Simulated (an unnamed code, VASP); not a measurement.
# CuO in VASP and in the unnamed code

```
CELL_PARAMETERS angstrom
3.15418 0.00000 0.00000
0.00000 3.15418 0.00000
0.00000 0.00000 4.61833
ATOMIC_POSITIONS crystal
Cu 0.00000 0.00000 0.00000
Cu 0.50000 0.50000 0.00000
O 0.50000 0.00000 0.26700
O 0.00000 0.50000 0.73300
```

Alike in both runs: task single point; functional PBE; k mesh 8 × 8 × 6; occupations fermi-dirac, width 0.05 eV; no spin polarisation.

|  | VASP | unnamed code |
| --- | --- | --- |
| version | VASP 6.6.1 | unnamed code |
| potentials or method | VASP PAW PBE potentials, release 64 (Cu_sv_GW, O_h) | unnamed-code PAW |
| plane-wave cutoff (eV) | 1340 | 420 |
| valence electrons in the cell | 50 | 50 |

|  | VASP | unnamed code | unnamed code less VASP |
| --- | --- | --- | --- |
| gap on the k mesh at the Fermi level (eV) | none | none | - |
| pressure (GPa) | 20.5 | 20.6 | +0.11 |
| traceless stress, the component that is largest in VASP (GPa) | -26.86 | -26.79 | +0.069 |
| rms of the force components (eV/Å) | 0.263 | 0.267 | +0.0044 |

Atom by atom the forces differ by 0.004 eV/Å (rms over components). A gap of «none» marks a metal or a gap that the smearing closes. With one functional, cell and mesh, what is left measures potentials, basis and numerics.

Run times:

|  | VASP | unnamed code |
| --- | --- | --- |
| wall time | not given | 6.7 s |
| run on | 1 core | 2 threads |
| processor | Intel Xeon Platinum 8259CL (Skylake/Cascade Lake) | AMD EPYC (Zen 3) |
| launch command | `mpirun -np 1 vasp_std > vasp.out` | `dft run input.yaml --threads 2 --pin off --max-ram 5632MiB --backend cpu --events-out ev --progress --plain --runs-dir out` |

Each time is that of a single run on a shared host, so it is rough. A time includes anything else that the run computed. The unnamed code was a development build. These times show the scale of the cost.
